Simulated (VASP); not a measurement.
# Si16O31 (a cell with a defect) in VASP: further runs, part 3 of 3

VASP 6.6.1. The steps go on from the part before.

**5. Single point, PBE**

INCAR reads:

```
SYSTEM = Si16O31
PREC = Accurate
ENCUT = 520
EDIFF = 1E-6
ISMEAR = -1
SIGMA = 0.01
LREAL = Auto
LASPH = .True.
NELM = 120
ALGO = Normal
ISIF = 2
LWAVE = .False.
LCHARG = .False.
GGA = PE
NELECT = 248.0
NBANDS = 154
GGA_COMPAT = .False.
```

KPOINTS reads:

```
regular mesh
0
Gamma
  1 1 1
  0 0 0
```

POSCAR reads:

```
Si16O31
1.0
   -5.0813926900      5.0813926900      7.0944098900
    5.0813926900     -5.0813926900      7.0944098900
    5.0813926900      5.0813926900     -7.0944098900
Si O
16 31
Direct
    0.1040527427      0.1355970874      0.7328514609
    0.0763738194      0.6413175136      0.2233893500
    0.6094192925      0.0906398300      0.2017416808
    0.7402605196      0.5665212382      0.8291921141
    0.4741136637      0.2862631501      0.0301752019
    0.4498788149      0.8574321189      0.4813501272
    0.9872360667      0.2421915051      0.4673173909
    1.0039123048      0.7626705538     -0.0336567842
   -0.0010483889      0.2591794296     -0.0034229479
    0.0087475626      0.7656174120      0.5306379389
    0.5309443680      0.1932818755      0.4969091785
    0.5307648720      0.7165218459     -0.0130915400
    0.1535839496      0.1447107541      0.2569096098
    0.1541388790      0.6073006240      0.7508481670
    0.6185315384      0.1217098542      0.8038140532
    0.6364011424      0.6659574273      0.3081246977
   -0.0090543199      0.1917082319      0.8096502130
   -0.0007393772      0.6960196843      0.3390496581
    0.5851078774      0.1088808219      0.3592185860
    0.6262685071      0.6347609168      0.8909501224
    0.0349124892      0.4263223221      0.6378184066
    0.0631153276      0.9476670680      0.1336589781
    0.5699643871      0.4733568473      0.2075718680
    0.5326737352      0.9272122626      0.7002290936
    0.2866881828      0.2651601258      0.8995916716
    0.2540478959      0.7757260031      0.3392437033
    0.7977336709      0.1787209017      0.3000917943
    0.8130827090      0.6714807090      0.7820489902
    0.3499546702      0.1952983930      0.3951339291
    0.3396194016      0.6102486563      0.8366519217
    0.8110275016      0.1953442521      0.9263593204
    0.8258606878      0.7375140540      0.4780526867
    0.1121089550      0.1912399657      0.1116716750
    0.1006491388      0.6705742232      0.6186487760
    0.5279438187      0.0714361169      0.5725980963
    0.6115332432      0.7117455082      0.1671619236
    0.0733879794      0.4577691253      0.1359976465
    0.1121618550      0.9571630922      0.6815923472
    0.6677525818      0.3703117861      0.6877460695
    0.5560040768      0.9000256338      0.0449706110
    0.0918167438      0.2406731153      0.3853494543
    0.1375119002      0.7244049658      0.9250263130
    0.5473273320      0.2414539384      0.9038276580
    0.5354163539      0.7538876161      0.3935020949
    0.4964609900      0.1702611176      0.1024127486
    1.0263291614      0.1289947759      0.5441623094
    0.9512027124      0.6442384937      0.0299275092
```

Run with:

```bash
cat potpaw_PBE.64/Si/POTCAR potpaw_PBE.64/O/POTCAR > POTCAR
mpirun -np 1 vasp_gam > vasp.out
```

It took 7.9 min on 1 thread of Intel Xeon 8259CL, shared host; peak memory 0.89 GiB.

It converged, with:

| Quantity | Value |
| --- | --- |
| Free energy | -372.4513 eV |
| Largest force | 0.067 eV/Å |

Forces on the atoms (eV/Å):
```
Si   0.001 -0.009  0.006
Si  -0.002 -0.011  0.027
Si  -0.017 -0.015 -0.008
Si  -0.010  0.001 -0.059
Si   0.018  0.001  0.008
Si  -0.045 -0.049  0.001
Si  -0.011 -0.027  0.010
Si   0.036  0.031  0.021
Si   0.023  0.002 -0.006
Si  -0.018  0.012 -0.004
Si   0.017  0.030 -0.012
Si  -0.047  0.003  0.027
Si   0.004  0.021  0.015
Si   0.001  0.021  0.010
Si   0.030  0.020  0.033
Si   0.037  0.001 -0.027
O   -0.012  0.000  0.010
O    0.028  0.015 -0.013
O   -0.017 -0.010  0.028
O    0.036  0.000 -0.021
O   -0.010  0.001  0.005
O    0.013  0.004  0.026
O   -0.004 -0.009  0.005
O    0.009  0.035 -0.046
O   -0.013 -0.005 -0.008
O   -0.005 -0.010 -0.018
O    0.005  0.019 -0.016
O   -0.016 -0.044  0.034
O   -0.007 -0.019 -0.011
O    0.018 -0.005  0.001
O   -0.009  0.011  0.027
O   -0.008 -0.002  0.012
O    0.006 -0.001 -0.013
O    0.008 -0.003 -0.010
O    0.003  0.002  0.000
O   -0.002 -0.007 -0.005
O   -0.020 -0.013 -0.016
O    0.006 -0.009  0.003
O   -0.008 -0.013 -0.013
O    0.011  0.010 -0.011
O    0.003  0.003 -0.019
O   -0.034 -0.003  0.011
O    0.030 -0.001 -0.024
O   -0.029  0.012  0.023
O    0.001  0.004  0.017
O    0.005  0.001  0.003
O   -0.001  0.006 -0.001
```

Levels at points of the mesh, in eV from the Fermi level:
```csv
k point,band 120,band 121,band 122,band 123,band 124,band 125,band 126,band 127,band 128,band 129
"(0.00, 0.00, 0.00)",-0.67,-0.64,-0.47,-0.42,-0.24,4.37,5.94,6.42,6.55,6.82
```

Caveat: the k points lie up to 0.76 Å⁻¹ apart; the cell carries a net charge on a neutralising background, which shifts energy and pressure; the cell is charged against a uniform background, so pressure and absolute levels hang on convention.

**6. Single point, PBE**

INCAR reads:

```
SYSTEM = Si16O31
PREC = Accurate
ENCUT = 520
EDIFF = 1E-6
ISMEAR = -1
SIGMA = 0.01
LREAL = Auto
LASPH = .TRUE.
NELM = 120
ALGO = Normal
ISIF = 2
LWAVE = .FALSE.
LCHARG = .FALSE.
GGA = PE
NELECT = 248.0
NBANDS = 154
GGA_COMPAT = .FALSE.
```

KPOINTS reads:

```
Automatic mesh
0
G
  1 1 1
  0 0 0
```

POSCAR reads:

```
Si16O31
1.0
   -5.0813926900      5.0813926900      7.0944098900
    5.0813926900     -5.0813926900      7.0944098900
    5.0813926900      5.0813926900     -7.0944098900
Si O
16 31
Direct
    0.1060335971      0.0804803440      0.6860256709
   -0.0173987391      0.5103921094      0.0953948866
    0.6377241439      0.1527754965      0.2681253229
    0.5616670933      0.6133683886      0.7543865385
    0.4787436991      0.2836610191      0.0251667799
    0.6201082572      0.8020902275      0.6776464468
    1.0074191590      0.2493460266      0.4864924149
    0.9417017439      0.7350457033     -0.0523255950
    0.0355601696      0.2439054464     -0.0151065344
   -0.0011634853      0.6999662102      0.4725803737
    0.5108971320      0.2323384259      0.5108851530
    0.5086342970      0.7774346861      0.0655192460
    0.1352221131      0.1104745095      0.2395421313
    0.1297538395      0.6154771519      0.7612028965
    0.6604070172      0.1738655410      0.8295260599
    0.6276728103      0.6553689529      0.3179361361
    0.0135175074      0.1282052400      0.7918430660
   -0.0021556543      0.6041156418      0.2846069611
    0.6323688204      0.2098748346      0.4474298314
    0.5644528691      0.6581495459      0.9313786607
    0.0956451032      0.4260330221      0.6847043092
    0.0335733903      0.9194525334      0.1286363808
    0.5010922254      0.4736340113      0.1470887680
    0.6736846426      0.9980498382      0.7943467912
    0.2963144822      0.1896969556      0.8369829556
    0.4693333667      0.7032703091      0.6527040859
    0.8226331819      0.2294632164      0.3431133214
    0.7441793161      0.7274321171      0.8149180379
    0.3247692636      0.1300267053      0.3320409695
    0.3129265068      0.7197576866      0.9466873830
    0.8575136736      0.2962730204      0.9491886470
    0.8119908707      0.6577382855      0.4021805543
    0.0741459819      0.1589061311      0.0907440808
    0.0968902725      0.6341769935      0.5976154975
    0.5572017583      0.1660778838      0.6421796616
    0.5867800171      0.7718147349      0.2463084254
    0.1303355524      0.4395799798      0.1030166333
    0.0892409731      0.8916751942      0.5905274050
    0.5329385852      0.4257116781      0.6277218091
    0.5814726873      0.9576420716      0.1309478721
    0.1066903860      0.2317972220      0.3944910196
    0.0063683609      0.6833231684      0.8195649697
    0.6078716175      0.2635806385      0.9677287210
    0.6104920074      0.7243838612      0.4922623802
    0.5146934982      0.2137597105      0.1490185497
    1.0127267628      0.1095788862      0.5238028691
    0.9233653883      0.6001445822     -0.0096567367
```

Potentials or basis: VASP PAW PBE potentials, release 64 (Si, O).

Run with:

```bash
cat potpaw_PBE.64/Si/POTCAR potpaw_PBE.64/O/POTCAR > POTCAR
mpirun -np 1 vasp_gam > vasp.out
```

Run time: 7.9 min. Hardware: 1 thread of Intel Xeon 8259CL, shared host; peak memory 0.9 GiB.

Results (log left out):

* Free energy: -372.4490 eV
* Largest force: 0.064 eV/Å

Forces in eV/Å, atoms in the order of the input:
```
Si  -0.021  0.006 -0.011
Si   0.045 -0.037 -0.008
Si  -0.001 -0.010  0.006
Si  -0.031  0.031 -0.037
Si   0.010 -0.031  0.005
Si   0.005  0.005  0.063
Si  -0.006 -0.002  0.011
Si   0.011 -0.016 -0.038
Si  -0.033  0.010 -0.040
Si  -0.043  0.003  0.018
Si   0.018  0.012 -0.017
Si   0.007  0.008 -0.007
Si  -0.024 -0.013  0.005
Si   0.023  0.001  0.003
Si  -0.016  0.029  0.000
Si   0.045  0.010 -0.029
O   -0.027  0.000  0.022
O    0.032  0.005 -0.015
O   -0.022 -0.010  0.022
O    0.023 -0.005 -0.004
O   -0.007 -0.002 -0.007
O    0.011 -0.006  0.019
O   -0.014  0.008  0.003
O    0.015 -0.012  0.014
O    0.007  0.012 -0.005
O    0.018 -0.042 -0.037
O    0.004  0.012 -0.002
O    0.002  0.000  0.002
O    0.012  0.008  0.005
O   -0.005  0.000  0.004
O   -0.003 -0.002 -0.002
O    0.003 -0.003  0.010
O    0.004  0.021 -0.021
O    0.009  0.002 -0.005
O    0.002 -0.014  0.022
O   -0.006 -0.003  0.002
O   -0.004  0.031  0.043
O    0.002 -0.007 -0.011
O   -0.026  0.010 -0.016
O    0.010  0.005 -0.004
O    0.005 -0.006 -0.008
O   -0.028  0.010  0.017
O    0.025 -0.007 -0.027
O   -0.031 -0.003  0.024
O   -0.006  0.007  0.000
O    0.006 -0.013  0.013
O    0.001 -0.005  0.019
```

Levels at points of the mesh, in eV from the Fermi level:
```csv
k point,band 122,band 123,band 124,band 125,band 126,band 127
"(0.00, 0.00, 0.00)",-0.57,-0.51,-0.30,4.28,5.87,6.32
```

Caveat: the k points lie up to 0.76 Å⁻¹ apart; the cell carries a net charge on a neutralising background, which shifts energy and pressure; the cell is charged against a uniform background, so pressure and absolute levels hang on convention.

**7. Summary**

```tsv
cell	gap on the mesh (eV)	pressure (GPa)	largest force (eV/Å)
as given, atomic positions A	1.86	-0.3	0.13
as given, atomic positions B	5.60	-0.7	0.43
as given, atomic positions C	5.63	-0.5	0.04
```

Alike in all rows: task single point; level PBE; potentials or basis VASP PAW PBE potentials, release 64 (Si, O); no spin polarisation; k mesh 1 × 1 × 1; cutoff (eV) 520; smearing fermi-dirac 0.01 eV.

Caveats: all runs use coarse meshes.

Absolute energies hang on the potentials; compare differences alone.
